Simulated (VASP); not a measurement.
The system is MgZrH4.

```
Mg Zr H
1.0
     4.64893    0.00000    0.00000
    -2.32446    4.02609    0.00000
     0.00000    0.00000    3.54464
Mg Zr H
1 1 4
Direct
  0.00000 0.00000 0.00000
  0.66667 0.33333 0.00000
  0.33333 0.66667 0.00000
  0.66239 0.83120 0.50000
  0.16880 0.83120 0.50000
  0.16880 0.33761 0.50000
```

The cell was generated, and may not be a known phase.

| Property | Result |
| --- | --- |
| Program | VASP 6.6.1 |
| Task | relaxation of cell and atoms |
| Functional | PBE |
| Potentials or basis | VASP PAW PBE potentials, release 64 (Mg, Zr_sv, H) |
| Cutoff | 600 eV |
| k mesh | 3 × 3 × 3 |
| Occupations | gaussian, width 0.15 eV |
| Spin | no spin polarisation |

At the start: pressure -8.4 GPa; volume 11.06 Å³/atom.

Where does the relaxation end?

Over 9 steps the energy falls by 152.0 meV/atom and the volume is 9.25 Å³/atom (-16.3 %); space group P-6m2 (No. 187, to 0.1 Å) before and after.

Step by step:
| step | energy change (eV) | largest force (eV/Å) | pressure (GPa) | volume (Å³) |
| --- | --- | --- | --- | --- |
| 1 | 0.0000 | 0.2202 | -8.42 | 66.34 |
| 2 | -0.5747 | 0.0881 | -5.60 | 60.83 |
| 3 | -0.8428 | 0.0850 | -1.49 | 56.66 |
| 4 | -0.5277 | 0.6133 | 13.73 | 48.56 |
| 5 | -0.8874 | 0.1928 | 1.39 | 54.56 |
| 6 | -0.8876 | 0.2057 | 1.74 | 54.33 |
| 7 | -0.9057 | 0.1496 | 0.63 | 55.03 |
| 8 | -0.9092 | 0.1126 | -0.08 | 55.50 |
| 9 | -0.9121 | 0.0742 | -0.22 | 55.51 |

Final structure:
```xyz
6
Lattice="4.6471 0.0000 0.0000 -2.3236 4.0245 0.0000 0.0000 0.0000 2.9678" Properties=species:S:1:pos:R:3 pbc="T T T"
Mg    0.0000    0.0000    0.0000
Zr    2.3236    1.3415    0.0000
H     0.0000    2.6830    0.0000
H     1.1425    3.3426    1.4839
H    -1.1425    3.3426    1.4839
H     0.0000    1.3638    1.4839
```

Caveat: the k points lie up to 0.71 Å⁻¹ apart in the final cell; the volume moved by over 15 % at a fixed basis, so the end points are rough; the relaxation stopped at a loose force limit of 0.08 eV/Å, so its end isn't a converged minimum.

Cost: the PBE cell relaxation behind this (6 atoms in its input) took 97 s on one MPI rank of Intel Xeon (Emerald Rapids). The command was `mpirun -np 1 vasp_std > vasp.out`. The host was shared with other jobs.
